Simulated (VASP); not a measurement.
# Ga15CuHN16 (a cell with a defect) in VASP: single point with r2SCAN

Aim: the single point of Ga15CuHN16 (a cell with a defect) with r2SCAN.

All numbers are computed with VASP 6.6.1; they aren't measurements. Logs are shortened: lines on timing, memory, paths and dates and some standing lists are left out, and cuts for length are marked.

## (1) The cell of the first run

The cell holds a defect, 33 atoms: a = 6.437 Å, b = 6.437 Å, c = 10.487 Å, α = 90.00°, β = 90.00°, γ = 120.00°.

## (2) Single point, r2SCAN, collinear spin

The input, POSCAR:

```
Ga15CuHN16
1.0
    6.4372426918      0.0000000000      0.0000000000
   -3.2186213459      5.5748157015      0.0000000000
    0.0000000000      0.0000000000     10.4870679887
Ga N Cu H
15 16 1 1
Direct
    0.3457928002      0.1731303235      0.2413543026
    0.1659906239      0.3462834559      0.5055211062
    0.3362667397      0.1613626536      0.7496188609
    0.1682393314      0.3348983046      0.9998144358
    0.3372825626      0.6690041630      0.2489915959
    0.1626326344      0.8192512504      0.5051134615
    0.3385649289      0.6637784392      0.7522481046
    0.1683188639      0.8339837684      0.9988024501
    0.8372480605      0.1719797582      0.2520415932
    0.8359991488      0.1602482410      0.7515532308
    0.6698389339      0.3344567654      0.9976568413
    0.8379485376      0.6720781834      0.2479044733
    0.6671031151      0.8392083031      0.5008398782
    0.8329190637      0.6581228987      0.7505478627
    0.6688685042      0.8354422920      1.0007921676
    0.2736776110      0.1371722036      0.4267114895
    0.1710131965      0.3367296331      0.1880467873
    0.3349590198      0.1674341674      0.9390196384
    0.1707803593      0.3310239996      0.6911261343
    0.3362112521      0.6702497672      0.4383717698
    0.1722261953      0.8360546924      0.1864823464
    0.3363136698      0.6677535132      0.9392691502
    0.1674528351      0.8268957080      0.6911725704
    0.8335314613      0.1717952230      0.4413893547
    0.6758072540      0.3395981432      0.1864517314
    0.8365860591      0.1665660504      0.9395909566
    0.6670009851      0.3214315575      0.6942879635
    0.8368370029      0.6831589635      0.4322878283
    0.6700177006      0.8386053026      0.1886510793
    0.8351128581      0.6679008589      0.9390067734
    0.6696496331      0.8283834791      0.6893037523
    0.7098528917      0.3716914807      0.5109053467
    0.0939719406      0.0414001280      0.3953157019
```

The input, INCAR.step1:

```
SYSTEM = Ga15CuHN16
ALGO = Normal ; EDIFF = 1E-4
ENCUT = 520 ; GGA = PE
ISMEAR = -1 ; ISPIN = 2
LASPH = .TRUE. ; LCHARG = .FALSE.
LMAXMIX = 4 ; LREAL = Auto
LWAVE = .TRUE. ; MAGMOM = 0 0 0 0 0 0 0 0 0 0 0 0 0 0 0 0 0.01 0.01 0 0 0 0 0 0.18 0 0 0.1 0.05 0 0.01 0 0.58 0
NBANDS = 170 ; NELM = 150
NUPDOWN = 1.0 ; PREC = Accurate
SIGMA = 0.01
```

The input, INCAR.step2:

```
SYSTEM = Ga15CuHN16
ALGO = Normal ; EDIFF = 1E-6
ENCUT = 520 ; ISIF = 2
ISMEAR = -1 ; ISPIN = 2
ISTART = 1 ; LASPH = .TRUE.
LCHARG = .FALSE. ; LMAXMIX = 4
LMIXTAU = .TRUE. ; LORBIT = 11
LREAL = Auto ; LWAVE = .FALSE.
MAGMOM = 0 0 0 0 0 0 0 0 0 0 0 0 0 0 0 0 0.01 0.01 0 0 0 0 0 0.18 0 0 0.1 0.05 0 0.01 0 0.58 0 ; METAGGA = R2SCAN
NBANDS = 170 ; NELM = 150
NUPDOWN = 1.0 ; PREC = Accurate
SIGMA = 0.01
```

The input, KPOINTS:

```
Automatic mesh
0
Gamma
  1 1 1
  0.25 0.25 0.25
```

Potentials or basis: VASP PAW PBE potentials, release 64 (Ga_d, N, Cu, H).

Run with:

```sh
cat potpaw_PBE.64/Ga_d/POTCAR potpaw_PBE.64/N/POTCAR potpaw_PBE.64/Cu/POTCAR potpaw_PBE.64/H/POTCAR > POTCAR
cp INCAR.step1 INCAR
mpirun -np 1 vasp_std > vasp.out
cp INCAR.step2 INCAR
mpirun -np 1 vasp_std > vasp.out
```

OUTCAR:

```text
SYSTEM = Ga15CuHN16
   EDIFF = 1E-6
   ENCUT = 520
   ISIF = 2
   ISMEAR = -1
   ISPIN = 2
   ISTART = 1
   LASPH = .TRUE.
   LORBIT = 11
   LREAL = Auto
   METAGGA = R2SCAN
   NELM = 150
   NUPDOWN = 1.0
   PREC = Accurate

 ion  position               nearest neighbor table
   1  0.346  0.173  0.241-  25 1.93  21 1.97  17 1.97  16 1.98
   2  0.166  0.346  0.506-  20 1.94  19 1.95  24 1.97  16 1.98
   3  0.336  0.161  0.750-  27 1.93  23 1.96  19 1.97  18 1.99
   4  0.168  0.335  1.000-  26 1.95  22 1.96  18 1.97  17 1.97
   5  0.337  0.669  0.249-  17 1.96  29 1.96  21 1.96  20 1.99
   6  0.163  0.819  0.505-  20 1.93  23 1.95  28 1.98  16 1.98
[... 23 lines left out ...]
  30  0.835  0.668  0.939-  11 1.96   8 1.96  15 1.97  14 1.98
  31  0.670  0.828  0.689-   7 1.96  10 1.96  14 1.97  13 1.98
  32  0.710  0.372  0.511-  28 1.93  27 1.95  24 1.96
  33  0.094  0.041  0.395-  16 1.06

  LATTYP: Found a hexagonal cell.
 ALAT       =     6.4372426918
 C/A-ratio  =     1.6291242215

  Lattice vectors:

 A1 = (   6.4372426918,   0.0000000000,   0.0000000000)
 A2 = (  -3.2186213459,   5.5748157015,   0.0000000000)
 A3 = (   0.0000000000,   0.0000000000,  10.4870679887)

Analysis of symmetry for initial positions (statically):
=====================================================================
 Subroutine PRICEL returns:
 Original cell was already a primitive cell.

 Routine SETGRP: Setting up the symmetry group for a
 hexagonal supercell.

 Subroutine GETGRP returns: Found  1 space group operations
 (whereof  1 operations were pure point group operations)
 out of a pool of 24 trial point group operations.

The static configuration has the point symmetry C_1 .

Analysis of symmetry for dynamics (positions and initial velocities):
=====================================================================
 Subroutine PRICEL returns:
 Original cell was already a primitive cell.

 Routine SETGRP: Setting up the symmetry group for a
 hexagonal supercell.

 Subroutine GETGRP returns: Found  1 space group operations
 (whereof  1 operations were pure point group operations)
 out of a pool of 24 trial point group operations.

The dynamic configuration has the point symmetry C_1 .

Analysis of structural, dynamic, and magnetic symmetry:
=====================================================================
 Subroutine PRICEL returns:
 Original cell was already a primitive cell.

 Routine SETGRP: Setting up the symmetry group for a
 hexagonal supercell.
[... 188 lines left out ...]
  ---------------------------------------------------
  ext. energy  EPLUGINS =         0.00000000
  ---------------------------------------------------
  free energy    TOTEN  =      -353.06978407 eV

  energy without entropy =     -353.06978407  energy(sigma->0) =     -353.06978407

 E-fermi :   5.3032     XC(G=0): -12.4640

 val. band max:        5.0221262845   @ k =   0.5000   0.2500   0.2500
 cond. band min:       5.6960591457   @ k =  -0.2500   0.5000   0.2500
 fundamental gap:      0.6739328612
 Fermi energy:         5.1163604580

 spin component 1

 k-point     1 :       0.2500    0.2500    0.2500
  band No.  band energies     occupation
      1     -12.3015      1.00000
      2     -11.4602      1.00000
      3     -11.2823      1.00000
      4     -11.2069      1.00000
      5     -11.1401      1.00000
      6     -11.0758      1.00000
[... 937 lines left out ...]
    154      11.0827      0.00000
    155      11.1028      0.00000
 Fermi energy:         5.3032264660

 spin component 2

 k-point     1 :       0.2500    0.2500    0.2500
  band No.  band energies     occupation
      1     -12.2831      1.00000
      2     -11.4489      1.00000
      3     -11.2781      1.00000
      4     -11.1979      1.00000
      5     -11.1304      1.00000
      6     -11.0576      1.00000
[... 937 lines left out ...]
    154      11.1059      0.00000
    155      11.1342      0.00000
 [bands above 155 left out]

------------------------ aborting loop because EDIFF is reached ----------------------------------------

  FORCE on cell =-STRESS in cart. coord.  units (eV):
  Direction    XX          YY          ZZ          XY          YZ          ZX
  --------------------------------------------------------------------------------------
  -------------------------------------------------------------------------------------
  Total      -11.3951942     -9.2752048     -4.1358506     -1.2065651     -2.1965836      0.9114362
  in kB      -48.5118496    -39.4865881    -17.6072261     -5.1366133     -9.3513400      3.8801846
  external PRESSURE =     -35.2018880 kB  Pullay stress =       0.0000000 kB

 VOLUME and BASIS-vectors are now :
 -----------------------------------------------------------------------------
  energy-cutoff  :      520.00
  volume of cell :      376.34
      direct lattice vectors                 reciprocal lattice vectors
     6.437242692  0.000000000  0.000000000     0.155346015  0.089689064  0.000000000
    -3.218621346  5.574815702  0.000000000     0.000000000  0.179378127  0.000000000
     0.000000000  0.000000000 10.487067989     0.000000000  0.000000000  0.095355537

 POSITION                                       TOTAL-FORCE (eV/Angst)
 -----------------------------------------------------------------------------------
      1.66871      0.96517      2.53110        -0.089573     -0.009778     -0.009556
     -0.04603      1.93047      5.30143        -0.043672     -0.104902     -0.099512
      1.64527      0.89957      7.86130        -0.090617      0.009686      0.050214
      0.00509      1.86700     10.48512         0.063630     -0.019996      0.037784
      0.01790      3.72957      2.61119        -0.074560      0.031466      0.035791
     -1.58995      4.56717      5.29716        -0.031592     -0.005436     -0.096687
[... 25 lines left out ...]
      3.37316      2.07211      5.35790         0.157176     -0.151575     -0.094481
      0.47167      0.23080      4.14570         0.336996      0.309199      0.139213
 -----------------------------------------------------------------------------------
    total drift:                               -0.040123     -0.062704      0.076015

  FREE ENERGIE OF THE ION-ELECTRON SYSTEM (eV)
  ---------------------------------------------------
  free  energy   TOTEN  =      -353.0697840698 eV

  energy  without entropy=     -353.0697840698  energy(sigma->0) =     -353.06978407

 total charge

# of ion       s       p       d       tot
------------------------------------------
    1        0.763   0.847  10.179  11.789
    2        0.762   0.856  10.182  11.801
    3        0.760   0.848  10.176  11.784
    4        0.760   0.848  10.175  11.783
    5        0.757   0.840  10.171  11.769
    6        0.762   0.856  10.185  11.804
[... 25 lines left out ...]
   32        0.451   0.449   9.095   9.995
   33        0.611   0.093   0.000   0.704
--------------------------------------------------
tot         32.345  53.404 161.739 247.489

 magnetization (x)

# of ion       s       p       d       tot
------------------------------------------
    1       -0.000  -0.000   0.000   0.000
    2       -0.001  -0.002   0.001  -0.002
    3       -0.001  -0.001   0.002   0.001
    4       -0.000   0.000   0.000   0.001
    5       -0.000  -0.000   0.000  -0.000
    6       -0.000  -0.001   0.000  -0.001
[... 25 lines left out ...]
   32       -0.004   0.033   0.522   0.551
   33       -0.001   0.001   0.000  -0.000
--------------------------------------------------
tot          0.009   0.334   0.541   0.884
```

It took 1.8 h on 1 thread of Intel Xeon Platinum 8175M at 2.50GHz (Skylake/Cascade Lake), shared host; peak memory 1 GiB.

What came out:

| Property | Result |
| --- | --- |
| Free energy | -353.0698 eV |
| Pressure | -3.5 GPa |
| Largest force | 0.478 eV/Å |
| Net moment | 1.00 μB per cell |
| Site moments | Ga +0.00, -0.00, +0.01 (each value once); N +0.01, -0.00, +0.00, +0.13, +0.11, +0.03 (each value once); Cu +0.55; H -0.00 μB |
| Valence electrons inside the program's atomic spheres | Ga 11.79, 11.80, 11.78, 11.77, 11.75 (each value once); N 3.83, 3.75, 3.74, 3.76, 3.72, 3.73 (each value once); Cu 9.99; H 0.70 |

Forces on the atoms (eV/Å):
```
Ga  -0.090 -0.010 -0.010
Ga  -0.044 -0.105 -0.100
Ga  -0.091  0.010  0.050
Ga   0.064 -0.020  0.038
Ga  -0.075  0.031  0.036
Ga  -0.032 -0.005 -0.097
Ga  -0.027  0.054  0.004
Ga   0.066 -0.027  0.021
Ga  -0.068  0.035  0.052
Ga  -0.010 -0.003 -0.003
Ga   0.019 -0.037  0.010
Ga  -0.018  0.004 -0.005
Ga   0.130  0.030 -0.094
Ga  -0.075  0.079  0.033
Ga   0.042 -0.038  0.025
N   -0.319 -0.031 -0.087
N   -0.001 -0.012 -0.029
N    0.020 -0.006 -0.021
N   -0.011 -0.001  0.009
N   -0.020 -0.061  0.003
N   -0.006  0.014 -0.054
N    0.001 -0.004 -0.005
N    0.021 -0.016 -0.046
N   -0.013 -0.100 -0.040
N   -0.037 -0.011 -0.004
N   -0.011  0.006 -0.023
N    0.050  0.112 -0.028
N    0.020 -0.011  0.315
N    0.023  0.007 -0.028
N   -0.007 -0.024 -0.014
N    0.004 -0.019  0.047
Cu   0.157 -0.152 -0.094
H    0.337  0.309  0.139
```

Stress tensor (GPa, compression positive):
```
-4.85 -0.51  0.39
-0.51 -3.95 -0.94
 0.39 -0.94 -1.76
```

Caveat: the k points lie up to 0.56 Å⁻¹ apart; the PAW data sets were made with another functional, which shifts forces and pressure a little; the total moment is fixed, so each spin has its own Fermi level and the state may be an excited one.
